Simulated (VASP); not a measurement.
Here is a VASP 6.6.1 calculation.

The input POSCAR:

```
KF
1.0
    0.0000000000      2.6589605635      2.6589605635
    2.6589605635      0.0000000000      2.6589605635
    2.6589605635      2.6589605635      0.0000000000
K F
1 1
Direct
    0.0000000000      0.0000000000      0.0000000000
    0.5000000000      0.5000000000      0.5000000000
```

File INCAR.step1:

```
SYSTEM = KF
PREC = Accurate ; ENCUT = 660
ISMEAR = 0 ; SIGMA = 0.01
LREAL = .FALSE. ; LASPH = .TRUE.
NELM = 120 ; NBANDS = 15
GGA = PE ; ALGO = Normal
EDIFF = 1E-5 ; LWAVE = .TRUE.
LCHARG = .FALSE. ; GGA_COMPAT = .FALSE.
```

Contents of INCAR.step2:

```
SYSTEM = KF
PREC = Accurate ; ENCUT = 660
EDIFF = 1E-6 ; ISMEAR = 0
SIGMA = 0.01 ; LREAL = .FALSE.
LASPH = .TRUE. ; NELM = 120
ALGO = Normal ; ISIF = 2
LWAVE = .FALSE. ; LCHARG = .FALSE.
METAGGA = R2SCAN ; LMIXTAU = .TRUE.
NBANDS = 15 ; ISTART = 1
GGA_COMPAT = .FALSE.
```

Contents of KPOINTS:

```
Automatic mesh
0
G
  6 6 6
  0 0 0
```

Potentials or basis: VASP PAW PBE potentials, release 64 (K_sv, F).

Command:

```console
$ cat potpaw_PBE.64/K_sv/POTCAR potpaw_PBE.64/F/POTCAR > POTCAR
$ cp INCAR.step1 INCAR
$ mpirun -np 1 vasp_std > vasp.out
$ cp INCAR.step2 INCAR
$ mpirun -np 1 vasp_std > vasp.out
```

(1) Predict the band gap on the k mesh.

(2) What does it give for the pressure?

Results:

(1) 6.91 eV.

(2) -0.1 GPa.

Caveat: the PAW data sets were made with another functional, which shifts forces and pressure a little.

Cost: the r2SCAN single point behind this (2 atoms in its input) took 39 s of wall time on one MPI rank of Intel Xeon 8481C. The host was shared with other jobs, which can slow a run.
